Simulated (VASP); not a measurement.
Wanted: the native input for a VASP 6.6.1 run.

* Task: single point
* Functional: PBE
* Potentials or basis: VASP PAW PBE potentials, release 64 (Hf_pv, B)
* Cutoff: 500 eV
* k mesh: 13 × 13 × 11
* Occupations: fermi-dirac, width 0.05 eV
* Spin: no spin polarisation
* Dipole correction: no
* Further INCAR settings: ALGO = Normal; EDIFF = 1e-06; NBANDS = 15

The structure of HfB2 lies in POSCAR:

```
HfB2
1.0
    3.0458000975      0.0000000000      0.0000000000
   -1.5229000488      2.6377402592      0.0000000000
    0.0000000000      0.0000000000      3.4800000000
Hf B
1 2
Direct
    0.0000000000      0.0000000000      0.0000000000
    0.3333333333      0.6666666667      0.5000000000
    0.6666666667      0.3333333333      0.5000000000
```

This cell differs from its parent crystal: equal xx and yy strain of -3 %.

These files were run (other wordings do the same):

INCAR

```
SYSTEM = HfB2
PREC = Accurate ; ENCUT = 500
EDIFF = 1E-6 ; ISMEAR = -1
SIGMA = 0.05 ; LREAL = .False.
LASPH = .True. ; NELM = 120
ALGO = Normal ; ISIF = 2
LWAVE = .False. ; LCHARG = .True.
GGA = PE ; LELF = .True.
LVHAR = .True. ; NBANDS = 15
GGA_COMPAT = .False.
```

KPOINTS

```
Automatic mesh
0
Gamma
  13 13 11
  0 0 0
```

Potentials or basis: VASP PAW PBE potentials, release 64 (Hf_pv, B).

Run with:

```console
$ cat potpaw_PBE.64/Hf_pv/POTCAR potpaw_PBE.64/B/POTCAR > POTCAR
$ mpirun -np 1 vasp_std > vasp.out
```

It gave:

| Item | Value |
| --- | --- |
| Pressure | 19.3 GPa |
| Band gap on the k mesh | zero (bands 8 and 9 overlap by 1.44 eV) |

Caveat: the cell differs from its parent crystal (equal xx and yy strain of -3 %); the stress differs along the axes, from 10 to 24 GPa; spin-orbit coupling is left out, which moves the levels of the heavy elements.

Run time: 37 s on 1 thread of Intel(R) Xeon(R) Platinum 8259CL CPU @ 2.50GHz (Skylake/Cascade Lake), on a shared host, peak memory 0.18 GiB.
